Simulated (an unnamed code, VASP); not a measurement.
# AlBSb2: VASP beside the unnamed code

File POSCAR:

```
AlBSb2
1.0
   -2.9199890207      2.9199890207      5.6340018347
    2.9199890207     -2.9199890207      5.6340018347
    2.9199890207      2.9199890207     -5.6340018347
B Sb Al
2 4 2
Direct
    0.0000000000      0.0000000000      0.0000000000
    0.7500000000      0.2500000000      0.5000000000
    0.3750000000      0.3244154641      0.4494154641
    0.0744154641      0.6250000000     -0.0505845359
    0.8750000000      0.9255845359      0.5505845359
    0.6755845359      0.1250000000      0.0505845359
    0.5000000000      0.5000000000      0.0000000000
    0.2500000000      0.7500000000      0.5000000000
```

Contents of INCAR.step1:

```
ALGO = Normal
EDIFF = 1E-4
ENCUT = 520
GGA = PE
ISMEAR = 0
LASPH = True
LCHARG = False
LREAL = False
LWAVE = True
NBANDS = 26
NELM = 60
PREC = Accurate
SIGMA = 0.01
```

File INCAR.step2:

```
ALGO = Normal
EDIFF = 1E-6
ENCUT = 520
ISIF = 2
ISMEAR = 0
ISTART = 1
LASPH = True
LCHARG = False
LMIXTAU = True
LREAL = False
LWAVE = False
METAGGA = R2SCAN
NBANDS = 26
NELM = 60
PREC = Accurate
SIGMA = 0.01
```

KPOINTS

```
k-points
0
Gamma
  6 6 6
```

Input for the unnamed code:

```yaml
crystal:
  lattice:
    - [-2.9199890207, 2.9199890207, 5.6340018347]
    - [2.9199890207, -2.9199890207, 5.6340018347]
    - [2.9199890207, 2.9199890207, -5.6340018347]
  atoms:
    - { symbol: B, position: [0.0, 0.0, 0.0] }
    - { symbol: Sb, position: [0.375, 0.3244154641, 0.4494154641] }
    - { symbol: B, position: [0.75, 0.25, 0.5] }
    - { symbol: Sb, position: [0.0744154641, 0.625, -0.0505845359] }
    - { symbol: Al, position: [0.5, 0.5, 0.0] }
    - { symbol: Sb, position: [0.875, 0.9255845359, 0.5505845359] }
    - { symbol: Al, position: [0.25, 0.75, 0.5] }
    - { symbol: Sb, position: [0.6755845359, 0.125, 0.0505845359] }
kpoints:
  mp_grid: { grid: [6, 6, 6] }
hamiltonian:
  xc: r2scan
scf:
  occupations: { method: fixed }
  n_extra_bands: 6
output:
  forces: true
  stress: true
  eigenvalues: true
```

Alike in both runs: task single point; functional r2SCAN; k mesh 6 × 6 × 6; no spin polarisation.

|  | VASP | unnamed code |
| --- | --- | --- |
| version | VASP 6.6.1 | unnamed code |
| potentials or method | VASP PAW PBE potentials, release 64 (B, Sb, Al) | plane waves, PAW |
| plane-wave cutoff (eV) | 520 | 500 |
| occupations | gaussian, width 0.01 eV | fixed |
| valence electrons in the cell | 32 | 72 |

|  | VASP | unnamed code | unnamed code less VASP |
| --- | --- | --- | --- |
| gap on the k mesh at the Fermi level (eV) | 0.88 | 0.89 | +0.011 |
| pressure (GPa) | -1.8 | -2.1 | -0.24 |
| rms of the force components (eV/Å) | 0.012 | 0.007 | -0.0055 |

VASP's potentials were made for PBE, not for r2SCAN. VASP's potentials hold 32 valence electrons a cell and the unnamed code's 72, so a difference there can come from the potentials and not from the codes.

Neither program's run includes spin-orbit coupling.

How long it took:

- unnamed code: 22 s of wall time on 2 threads of an Arm Neoverse V2, started by `dft run input.yaml --threads 2 --pin off --max-ram 3686MiB --backend cpu --events-out ev --progress --plain --runs-dir out`.

Each run was timed once on a host shared with other jobs, which can slow it. A time includes anything else that the run computed. The unnamed code was a development build. These times show the scale of the cost.
